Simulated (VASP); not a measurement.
VPtO2:

```
CELL_PARAMETERS angstrom
2.97855 0.00000 0.00000
-1.48928 2.57950 0.00000
-1.48928 0.85983 6.07321
ATOMIC_POSITIONS crystal
Pt 0.00000 0.00000 0.00000
O 0.11120 0.88880 0.33360
O 0.88880 0.11120 0.66640
V 0.50000 0.50000 0.50000
```

| Item | Value |
| --- | --- |
| Program | VASP 6.6.1 |
| Task | relaxation of cell and atoms |
| Functional | r2SCAN |
| Potentials or basis | VASP PAW PBE potentials, release 64 (Pt, O, V_sv) |
| Cutoff | 600 eV |
| k mesh | 8 × 8 × 8 |
| Occupations | methfessel-paxton, width 0.0137 eV |
| Spin | no spin polarisation |

At the start: pressure -8.1 GPa; volume 11.67 Å³/atom.

Q: Where does the relaxation end?

A: Over 13 steps the energy falls by 107.1 meV/atom and the volume is 10.72 Å³/atom (-8.1 %); space group R-3m (No. 166, to 0.1 Å) before and after.

The path:
```csv
step,energy change (eV),largest force (eV/Å),pressure (GPa),volume (Å³)
1,0.0000,0.3374,-8.14,46.66
2,-0.2484,1.3904,8.70,42.72
3,-0.2484,1.4151,9.20,42.63
4,-0.3807,0.9673,6.48,42.33
5,-0.3949,0.7376,5.53,42.18
6,-0.4248,0.2397,-0.70,43.10
7,-0.4251,0.1938,-1.25,43.19
8,-0.4276,0.1000,-0.43,43.04
9,-0.4280,0.0522,-0.03,42.96
10,-0.4282,0.0283,-0.08,42.95
11,-0.4284,0.0073,-0.16,42.93
12,-0.4284,0.0098,-0.17,42.93
13,-0.4284,0.0012,0.09,42.88
```

Final structure:
```
CELL_PARAMETERS angstrom
2.78320 0.00000 0.00000
-1.39160 2.41032 0.00000
-1.39160 0.80344 6.39257
ATOMIC_POSITIONS crystal
Pt 0.00000 0.00000 0.00000
O 0.10660 0.89340 0.31980
O 0.89340 0.10660 0.68020
V 0.50000 0.50000 0.50000
```

Caveat: the PAW data sets were made with another functional, which shifts forces and pressure a little; an odd number of electrons without spin polarisation forces a metal; a magnetic or distorted state may lie lower; the run has no spin polarisation.

Run time: the r2SCAN cell relaxation behind this (4 atoms in its input) needed 35 min (wall time) on one MPI rank of Intel Xeon Platinum 8488C (Sapphire Rapids). Launch command: `mpirun -np 1 vasp_std > vasp.out`. The host was shared, so the time is rough.
